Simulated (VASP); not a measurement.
# AlCo (rocksalt type) (Fm-3m) in VASP: further runs, part 2 of 2

VASP 6.6.1.

## 4. Single point, PBE (12.08 Å³/atom)

This run uses another cell than the first one, of 12.08 Å³/atom.

POSCAR

```
AlCo
1.0
    0.0000000000      2.2944755942      2.2944755942
    2.2944755942      0.0000000000      2.2944755942
    2.2944755942      2.2944755942      0.0000000000
Co Al
1 1
Direct
    0.0000000000      0.0000000000      0.0000000000
    0.5000000000      0.5000000000      0.5000000000
```

INCAR.step1

```
SYSTEM = AlCo
  ALGO = Normal
  EDIFF = 1E-7
  ENCUT = 520
  GGA = PE
  ISIF = 2
  ISMEAR = -1
  LASPH = .TRUE.
  LCHARG = .TRUE.
  LMAXMIX = 4
  LREAL = .FALSE.
  LWAVE = .FALSE.
  NBANDS = 13
  NELM = 80
  PREC = Accurate
  SIGMA = 0.05
```

KPOINTS.step1

```
k-points
0
G
  15 15 15
  0 0 0
```

INCAR.step2

```
SYSTEM = AlCo
  ALGO = Normal
  EDIFF = 1E-7
  ENCUT = 520
  GGA = PE
  ICHARG = 11
  ISIF = 2
  ISMEAR = -5
  LASPH = .TRUE.
  LCHARG = .FALSE.
  LMAXMIX = 4
  LORBIT = 10
  LREAL = .FALSE.
  LWAVE = .FALSE.
  NBANDS = 13
  NEDOS = 1001
  NELM = 80
  PREC = Accurate
  SIGMA = 0.05
```

KPOINTS.step2

```
k-points
0
G
  23 23 23
  0 0 0
```

Potentials or basis: VASP PAW PBE potentials, release 64 (Co, Al).

Started as:

```
$ cat potpaw_PBE.64/Co/POTCAR potpaw_PBE.64/Al/POTCAR > POTCAR
$ cp INCAR.step1 INCAR
$ cp KPOINTS.step1 KPOINTS
$ mpirun -np 1 vasp_std > vasp.out
$ cp INCAR.step2 INCAR
$ cp KPOINTS.step2 KPOINTS
$ mpirun -np 1 vasp_std > vasp.out
```

OUTCAR:

```text
SYSTEM = AlCo
   EDIFF = 1E-7
   ENCUT = 520
   GGA = PE
   ICHARG = 11
   ISIF = 2
   ISMEAR = -5
   LASPH = .TRUE.
   LORBIT = 10
   LREAL = .FALSE.
   NELM = 80
   PREC = Accurate

 ion  position               nearest neighbor table
   1  0.000  0.000  0.000-   2 2.29   2 2.29   2 2.29   2 2.29   2 2.29   2 2.29
   2  0.500  0.500  0.500-   1 2.29   1 2.29   1 2.29   1 2.29   1 2.29   1 2.29

  LATTYP: Found a face centered cubic cell.
 ALAT       =     4.5889511884

  Lattice vectors:

 A1 = (   0.0000000000,   2.2944755942,   2.2944755942)
 A2 = (   2.2944755942,   0.0000000000,   2.2944755942)
 A3 = (   2.2944755942,   2.2944755942,   0.0000000000)

Analysis of symmetry for initial positions (statically):
=====================================================================
 Subroutine PRICEL returns:
 Original cell was already a primitive cell.

 Routine SETGRP: Setting up the symmetry group for a
 face centered cubic supercell.

 Subroutine GETGRP returns: Found 48 space group operations
 (whereof 48 operations were pure point group operations)
 out of a pool of 48 trial point group operations.

The static configuration has the point symmetry O_h .

Analysis of symmetry for dynamics (positions and initial velocities):
=====================================================================
 Subroutine PRICEL returns:
 Original cell was already a primitive cell.

 Routine SETGRP: Setting up the symmetry group for a
 face centered cubic supercell.

 Subroutine GETGRP returns: Found 48 space group operations
 (whereof 48 operations were pure point group operations)
 out of a pool of 48 trial point group operations.

The dynamic configuration has the point symmetry O_h .

 Subroutine INISYM returns: Found 48 space group operations
 (whereof 48 operations are pure point group operations),
 and found     1 'primitive' translations

----------------------------------------------------------------------------------------

                                     Primitive cell

  volume of cell :      24.1591

  direct lattice vectors                    reciprocal lattice vectors
     0.000000000  2.294475594  2.294475594    -0.217914717  0.217914717  0.217914717
     2.294475594  0.000000000  2.294475594     0.217914717 -0.217914717  0.217914717
     2.294475594  2.294475594  0.000000000     0.217914717  0.217914717 -0.217914717

  length of vectors
     3.244878504  3.244878504  3.244878504     0.377439362  0.377439362  0.377439362

  position of ions in fractional coordinates (direct lattice)
     0.000000000  0.000000000  0.000000000
     0.500000000  0.500000000  0.500000000

  ion indices of the primitive-cell ions
   primitive index   ion index
                 1           1
                 2           2

----------------------------------------------------------------------------------------

 KPOINTS: k-points

Automatic generation of k-mesh.
 Grid dimensions read from file:
 generate k-points for:   23   23   23

 Generating k-lattice:

  Cartesian coordinates                     Fractional coordinates (reciprocal lattice)
    -0.009474553  0.009474553  0.009474553     0.043478261  0.000000000  0.000000000
     0.009474553 -0.009474553  0.009474553     0.000000000  0.043478261  0.000000000
     0.009474553  0.009474553 -0.009474553     0.000000000  0.000000000  0.043478261

  Length of vectors
[... 47 lines left out ...]
 SYSTEM =  AlCo
   PREC   = accura    normal or accurate (medium, high low for compatibility)
   ISTART =      0    job   : 0-new  1-cont  2-samecut
   ICHARG =     11    charge: 1-file 2-atom 10-const
   ISPIN  =      1    spin polarized calculation?
   LNONCOLLINEAR =      F non collinear calculations
   LSORBIT =      F    spin-orbit coupling
   LASPH  =      T    aspherical Exc in radial PAW
   ENCUT  =  520.0 eV  38.22 Ry    6.18 a.u.   6.03  6.03  6.03*2*pi/ulx,y,z
   NELM   =     80;   NELMIN=  2; NELMDL=  0     # of ELM steps
   EDIFF  = 0.1E-06   stopping-criterion for ELM
   LREAL  =      F    real-space projection
   EDIFFG = 0.1E-05   stopping-criterion for IOM
   NSW    =      0    number of steps for IOM
   IBRION =     -1    ionic relax: 0-MD 1-quasi-New 2-CG
   NFREE  =      0    steps in history (QN), initial steepest desc. (CG)
   ISIF   =      2    stress and relaxation
   ISYM   =      2    0-nonsym 1-usesym 2-fastsym
   POTIM  = 0.5000    time-step for ionic-motion
   TEBEG  =    0.0;   TEEND  =   0.0 temperature during run
   PSTRESS=    0.0 pullay stress
   NELECT =      12.0000    total number of electrons
   NUPDOWN=      -1.0000    fix difference up-down
   EMIN   =  10.00;   EMAX   =-10.00  energy-range for DOS
   EFERMI =   0.00;   METHOD = LEGACY
   ISMEAR =    -5;   SIGMA  =   0.05  broadening in eV -4-tet -1-fermi 0-gaus
   EFERMI_NEDOS =   21; number of points for ismear=-14 and -15
   IALGO  =     38    algorithm
   IMIX   =      4    mixing-type and parameters
     AMIX     =   0.40;   BMIX     =  1.00
     AMIX_MAG =   1.60;   BMIX_MAG =  1.00
  volume/ion in A,a.u.               =      12.08        81.52
  Fermi-wavevector in a.u.,A,eV,Ry     =   1.296508  2.450045 22.870475  1.680933
  Thomas-Fermi vector in A             =   2.427960
   LORBIT       =     10    0 simple, 1 ext, 2 COOP (PROOUT), +10 PAW based schemes
   GGA     = PE    functional components
   LHFCALC =     F    Hartree Fock is set to
   AEXX    =    0.0000 exact exchange contribution
   IVDW    =     0    specifies the selected vdW correction
   LEPSILON=     F    determine dielectric tensor
   LRPA    =     F    only Hartree local field effects (RPA)
 non-spin polarized calculation
 Fermi weights with tetrahedron method with Bloechl corrections
  energy-cutoff  :      520.00
  volume of cell :       24.16
 maximum number of plane-waves:       666

 number of electron      11.9999995 magnetization

 Free energy of the ion-electron system (eV)
  ---------------------------------------------------
  ext. energy  EPLUGINS =         0.00000000
  ---------------------------------------------------
  free energy    TOTEN  =       -10.14959912 eV

  energy without entropy =      -10.14959912  energy(sigma->0) =      -10.14959912

 E-fermi :   9.9810     XC(G=0): -11.9727

 val. band max:        9.9691881816   @ k =  -0.3478   0.4348   0.1304
 cond. band min:       9.9233794619   @ k =  -0.3913   0.3478   0.0870
 fundamental gap:     -0.0458087196
 Fermi energy:         9.9810357663

 k-point     1 :       0.0000    0.0000    0.0000
  band No.  band energies     occupation
      1      -0.6814      2.00000
      2       8.1593      2.00000
      3       8.1593      2.00000
      4       8.1593      2.00000
      5       8.3690      2.00000
      6       8.3690      2.00000
      7      18.1253      0.00000
      8      18.1253      0.00000
      9      18.1253      0.00000
     10      21.8235      0.00000
     11      21.8235      0.00000
     12      21.8235      0.00000
     13      21.9767      0.00000
[... 354 lines left out ...]
  band No.  band energies     occupation
      1       4.1216      2.00000
      2       4.4774      2.00000
      3       7.6376      2.00000
      4       7.6688      2.00000
      5       9.2541      2.00000
      6       9.2715      2.00000
      7      10.1539      0.00000
      8      17.1465      0.00000
      9      17.3892      0.00000
     10      19.1077      0.00000
     11      19.9413      0.00000
     12      20.5058      0.00000
     13      25.0801      0.00000

 [... further k-points ...]

------------------------ aborting loop because EDIFF is reached ----------------------------------------

  FORCE on cell =-STRESS in cart. coord.  units (eV):
  Direction    XX          YY          ZZ          XY          YZ          ZX
  --------------------------------------------------------------------------------------
  -------------------------------------------------------------------------------------
  Total        2.9202370      2.9202370      2.9202370     -0.0000000      0.0000000     -0.0000000
  in kB      193.6637601    193.6637601    193.6637601     -0.0000000      0.0000000     -0.0000000
  external PRESSURE =     193.6637601 kB  Pullay stress =       0.0000000 kB

 VOLUME and BASIS-vectors are now :
 -----------------------------------------------------------------------------
  energy-cutoff  :      520.00
  volume of cell :       24.16
      direct lattice vectors                 reciprocal lattice vectors
     0.000000000  2.294475594  2.294475594    -0.217914717  0.217914717  0.217914717
     2.294475594  0.000000000  2.294475594     0.217914717 -0.217914717  0.217914717
     2.294475594  2.294475594  0.000000000     0.217914717  0.217914717 -0.217914717

 POSITION                                       TOTAL-FORCE (eV/Angst)
 -----------------------------------------------------------------------------------
      0.00000      0.00000      0.00000         0.000000      0.000000      0.000000
      2.29448      2.29448      2.29448         0.000000      0.000000     -0.000000
 -----------------------------------------------------------------------------------
    total drift:                                0.000000     -0.000000     -0.000000

  FREE ENERGIE OF THE ION-ELECTRON SYSTEM (eV)
  ---------------------------------------------------
  free  energy   TOTEN  =       -10.1495991188 eV

  energy  without entropy=      -10.1495991188  energy(sigma->0) =      -10.14959912

 total charge

# of ion       s       p       d       tot
------------------------------------------
    1        0.437   0.419   7.721   8.578
    2        0.472   0.433   0.000   0.904
--------------------------------------------------
tot          0.909   0.852   7.721   9.483
```

It took 91 s on 1 thread of Intel Xeon 8259CL, shared host; peak memory 0.24 GiB.

Results:

```yaml
Valence_electrons_inside_the_program's_atomic_spheres: Co 8.58; Al 0.90
```

Caveat: the run has no spin polarisation; tetrahedron occupations give inexact forces and stress in metals. Spin polarisation is off, so any magnetic state and its effect on volume and gap are missing.
